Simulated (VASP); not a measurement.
# MgO2 (I4/mcm) in VASP: a series of runs, part 2 of 2

VASP 6.6.1. The steps go on from the part before.

### Step 3. Single point, PBE

This run uses another cell than the first one, of 6.41 Å³/atom.

Input file INCAR:

```
SYSTEM = MgO2
PREC = Accurate
ENCUT = 840
EDIFF = 1E-6
ISMEAR = 0
SIGMA = 0.1
LREAL = .FALSE.
LASPH = .TRUE.
NELM = 120
ALGO = Normal
ISIF = 2
LWAVE = .FALSE.
LCHARG = .FALSE.
GGA = PE
NBANDS = 31
GGA_COMPAT = .FALSE.
```

Input file KPOINTS:

```
Automatic mesh
0
G
  6 6 6
  0 0 0
```

Input file POSCAR:

```
MgO2
1.0
   -2.0093401352      2.0093401352      2.3807203008
    2.0093401352     -2.0093401352      2.3807203008
    2.0093401352      2.0093401352     -2.3807203008
Mg O
2 4
Direct
    0.2500000000      0.2500000000      0.0000000000
    0.7500000000      0.7500000000      0.0000000000
    0.1239132436      0.6239132436      0.7478264871
    0.6239132436      0.8760867564      0.5000000000
    0.8760867564      0.3760867564      0.2521735129
    0.3760867564      0.1239132436      0.5000000000
```

Potentials or basis: VASP PAW PBE potentials, release 64 (Mg_sv, O).

Launch:

```console
$ cat potpaw_PBE.64/Mg_sv/POTCAR potpaw_PBE.64/O/POTCAR > POTCAR
$ mpirun -np 1 vasp_std > vasp.out
```

OUTCAR:

```text
SYSTEM = MgO2
   PREC = Accurate
   ENCUT = 840
   EDIFF = 1E-6
   ISMEAR = 0
   LREAL = .FALSE.
   LASPH = .TRUE.
   NELM = 120
   ISIF = 2
   GGA = PE

 ion  position               nearest neighbor table
   1  0.250  0.250  0.000-   5 1.99   3 1.99   6 1.99   6 1.99   4 1.99   4 1.99   3 1.99   5 1.99

   2  0.750  0.750  0.000-   5 1.99   3 1.99   4 1.99   4 1.99   6 1.99   6 1.99   5 1.99   3 1.99

   3  0.124  0.624  0.748-   5 1.41   1 1.99   2 1.99   2 1.99   1 1.99
   4  0.624  0.876  0.500-   6 1.41   2 1.99   1 1.99   2 1.99   1 1.99
[... 1027 lines left out ...]
  -------------------------------------------------------------------------------------
  Total       22.8074547     22.8074547     22.5512894      0.0000000      0.0000000      0.0000000
  in kB      950.4124527    950.4124527    939.7377571      0.0000000      0.0000000      0.0000000
  external PRESSURE =     946.8542208 kB  Pullay stress =       0.0000000 kB

 VOLUME and BASIS-vectors are now :
 -----------------------------------------------------------------------------
  energy-cutoff  :      840.00
  volume of cell :       38.45
      direct lattice vectors                 reciprocal lattice vectors
    -2.009340135  2.009340135  2.380720301     0.000000000  0.248837910  0.210020471
     2.009340135 -2.009340135  2.380720301     0.248837910  0.000000000  0.210020471
     2.009340135  2.009340135 -2.380720301     0.248837910  0.248837910  0.000000000

 POSITION                                       TOTAL-FORCE (eV/Angst)
 -----------------------------------------------------------------------------------
      0.00000      0.00000      1.19036         0.000000     -0.000000     -0.000000
      0.00000      0.00000      3.57108         0.000000     -0.000000     -0.000000
      2.50731      0.49797      0.00000         0.113764      0.113764     -0.000000
      1.51137      0.49797      2.38072        -0.113764      0.113764     -0.000000
     -0.49797      1.51137      2.38072        -0.113764     -0.113764      0.000000
      0.49797      1.51137      0.00000         0.113764     -0.113764     -0.000000
 -----------------------------------------------------------------------------------
    total drift:                                0.000000     -0.000000      0.000000

  FREE ENERGIE OF THE ION-ELECTRON SYSTEM (eV)
  ---------------------------------------------------
  free  energy   TOTEN  =       -28.3697879229 eV

  energy  without entropy=      -28.3697879229  energy(sigma->0) =      -28.36978792
```

OSZICAR:

```text
N       E                     dE             d eps       ncg     rms          rms(c)
DAV:   1     0.622419559116E+03    0.62242E+03   -0.37630E+04  1868   0.243E+03
DAV:   2     0.173110711972E+02   -0.60511E+03   -0.58500E+03  2011   0.658E+02
DAV:   3    -0.277266401955E+02   -0.45038E+02   -0.44468E+02  2819   0.153E+02
DAV:   4    -0.311428281153E+02   -0.34162E+01   -0.33869E+01  2406   0.362E+01
DAV:   5    -0.312745663659E+02   -0.13174E+00   -0.13172E+00  2232   0.535E+00    0.136E+01
DAV:   6    -0.287257532164E+02    0.25488E+01   -0.36291E+00  2213   0.131E+01    0.615E+00
DAV:   7    -0.283871582121E+02    0.33860E+00   -0.10084E+00  2276   0.651E+00    0.225E+00
DAV:   8    -0.283704356242E+02    0.16723E-01   -0.14183E-01  2126   0.269E+00    0.364E-01
DAV:   9    -0.283703677137E+02    0.67910E-04   -0.18720E-02  2407   0.976E-01    0.249E-01
DAV:  10    -0.283697633569E+02    0.60436E-03   -0.33412E-03  2154   0.453E-01    0.484E-02
DAV:  11    -0.283697917665E+02   -0.28410E-04   -0.91375E-05  2189   0.812E-02    0.166E-02
DAV:  12    -0.283697877355E+02    0.40310E-05   -0.16041E-05  1956   0.270E-02    0.259E-03
DAV:  13    -0.283697879229E+02   -0.18738E-06   -0.94302E-07  1528   0.743E-03
   1 F= -.28369788E+02 E0= -.28369788E+02  d E =-.837666E-14
```

It took 71 s on 1 thread of Intel Xeon Platinum 8259CL at 2.50GHz (Skylake/Cascade Lake), shared host; peak memory 0.22 GiB.

Results:

```yaml
Free_energy: -28.3698 eV
Pressure: 94.7 GPa
Largest_force: 0.161 eV/Å
Band_gap_on_the_k_mesh: 3.78 eV (least direct gap 4.70 eV)
```

Forces on the atoms (eV/Å):
```
Mg   0.000  0.000  0.000
Mg   0.000  0.000  0.000
O    0.114  0.114  0.000
O   -0.114  0.114  0.000
O   -0.114 -0.114  0.000
O    0.114 -0.114  0.000
```

Stress tensor (GPa, compression positive):
```
95.04  0.00  0.00
 0.00 95.04  0.00
 0.00  0.00 93.97
```

Caveat: the cell stands under pressure.

### Step 4. Relaxation of cell and atoms, PBE, target pressure 93.5 GPa, at which the enthalpy is minimised

This run uses another cell than the first one, of 6.41 Å³/atom.

Input file INCAR:

```
SYSTEM = MgO2
PREC     = Accurate       ! precision mode
ENCUT    = 840            ! plane-wave cutoff, eV
EDIFF    = 1E-7           ! SCF threshold, eV
ISMEAR   = 0              ! smearing method
SIGMA    = 0.01           ! smearing width, eV
LREAL    = .False.        ! projectors in reciprocal space
LASPH    = .True.         ! aspherical terms in the spheres
NELM     = 120            ! most SCF steps
ALGO     = Normal         ! electronic algorithm
ISIF     = 3              ! what is computed and relaxed
LWAVE    = .False.        ! write WAVECAR
LCHARG   = .False.        ! write CHGCAR
GGA      = PE             ! functional
IBRION   = 2              ! ionic algorithm
NSW      = 80             ! ionic steps
EDIFFG   = -0.002         ! ionic threshold
PSTRESS  = 935.0        
GGA_COMPAT= .False.      
NELMIN   = 4
```

Input file KPOINTS:

```
regular mesh
0
Gamma
  8 8 8
  0 0 0
```

Changes to POSCAR since step 3:

```diff
@@ -10,5 +10,5 @@
     0.7500000000      0.7500000000      0.0000000000
-    0.1239132436      0.6239132436      0.7478264871
+    0.1239132436      0.6239132436      0.7478264872
     0.6239132436      0.8760867564      0.5000000000
-    0.8760867564      0.3760867564      0.2521735129
+    0.8760867564      0.3760867564      0.2521735128
     0.3760867564      0.1239132436      0.5000000000
```

Launch:

```console
$ cat potpaw_PBE.64/Mg_sv/POTCAR potpaw_PBE.64/O/POTCAR > POTCAR
$ mpirun -np 1 vasp_std > vasp.out
```

Wall time 7.4 min (1 thread of Intel Xeon Platinum 8259CL at 2.50GHz (Skylake/Cascade Lake), shared host); peak memory 0.26 GiB.

It converged, with:

```yaml
Free_energy: -28.4157 eV
Relaxed_volume: 6.42 Å³/atom
Relaxed_cell: a = 3.710 Å, b = 3.710 Å, c = 3.710 Å, α = 114.35°, β = 114.35°, γ = 100.10°
Space_group_after_relaxing_to_0.1_Å: I4/mcm (No. 140)
Energy_change_on_relaxing_the_run_minimises_the_enthalpy: -7.7 meV/atom
Ionic_steps: 8
Pressure_after_relaxing: 93.5 GPa
Band_gap_on_the_k_mesh: 3.68 eV (least direct gap 4.65 eV)
```

Step by step:
```
step  energy change (eV)  largest force (eV/Å)  pressure (GPa)  volume (Å³)
   1              0.0000                0.1609           94.68        38.45
   2             -0.1477                0.4066           90.59        38.71
   3             -0.0426                0.0014           93.54        38.52
   4             -0.0417                0.0018           93.57        38.52
   5             -0.0478                0.0049           93.43        38.53
   6             -0.0466                0.0041           93.48        38.53
   7             -0.0453                0.0056           93.50        38.52
   8             -0.0460                0.0007           93.49        38.53
```

Final structure:
```
Mg O
1.0
    -2.01082    2.01082    2.38199
     2.01082   -2.01082    2.38199
     2.01082    2.01082   -2.38199
Mg O
2 4
Direct
  0.25000 0.25000 0.00000
  0.75000 0.75000 0.00000
  0.12430 0.62429 0.74859
  0.62430 0.87571 0.50000
  0.87571 0.37570 0.25141
  0.37571 0.12430 0.50000
```

Levels at points of the mesh, in eV from the valence-band top:
| k point | band 20 | band 21 | band 22 | band 23 | band 24 | band 25 |
| --- | --- | --- | --- | --- | --- | --- |
| (0.00, 0.00, 0.00) | -3.79 | -3.79 | -0.50 | 5.09 | 5.09 | 8.15 |
| (0.50, 0.00, 0.00) | -2.79 | -2.33 | -2.33 | 3.79 | 3.79 | 10.96 |
| (0.50, 0.50, 0.00) | -2.79 | -2.51 | -1.59 | 4.43 | 4.84 | 10.51 |
| (0.50, 0.50, 0.50) | -1.63 | -1.63 | 0.00 | 4.86 | 4.86 | 12.19 |

Caveat: the cell is relaxed towards a set pressure, so the run minimises the enthalpy, not the energy.

### Step 5. Summary

| task | potentials or basis | cell | k mesh | cutoff (eV) | smearing | gap on the mesh (eV) | pressure (GPa) | largest force (eV/Å) |
| --- | --- | --- | --- | --- | --- | --- | --- | --- |
| relaxation of cell and atoms | VASP PAW PBE potentials, release 64 (Mg, O) | relaxed to 102 GPa from a = 4.087 Å, angles 113.7, 113.7, 101.4°, 6 atoms, atomic positions A | 6 × 6 × 6 | 600 | gaussian 0.1 eV | 3.75 | 102.0 | 0.04 |
| single point | VASP PAW PBE potentials, release 64 (Mg_sv, O) | a = 3.707 Å, angles 114.4, 114.4, 100.1°, 6 atoms, atomic positions B | 6 × 6 × 6 | 840 | gaussian 0.1 eV | 3.78 | 94.7 | 0.16 |
| relaxation of cell and atoms | VASP PAW PBE potentials, release 64 (Mg_sv, O) | relaxed to 93.5 GPa from a = 3.707 Å, angles 114.4, 114.4, 100.1°, 6 atoms, atomic positions B | 8 × 8 × 8 | 840 | gaussian 0.01 eV | 3.68 | 93.5 | - |

Alike in all rows: level PBE; no spin polarisation.

Caveats: the cell is relaxed towards a set pressure, so the run minimises the enthalpy, not the energy (at least some runs); the volume moved by over 15 % at a fixed basis, so the end points are rough (at least some runs); the relaxation stopped at a loose force limit of 0.05 eV/Å, so its end isn't a converged minimum (at least some runs); the cell stands under pressure (at least some runs).

Absolute energies hang on the potentials; compare differences alone.
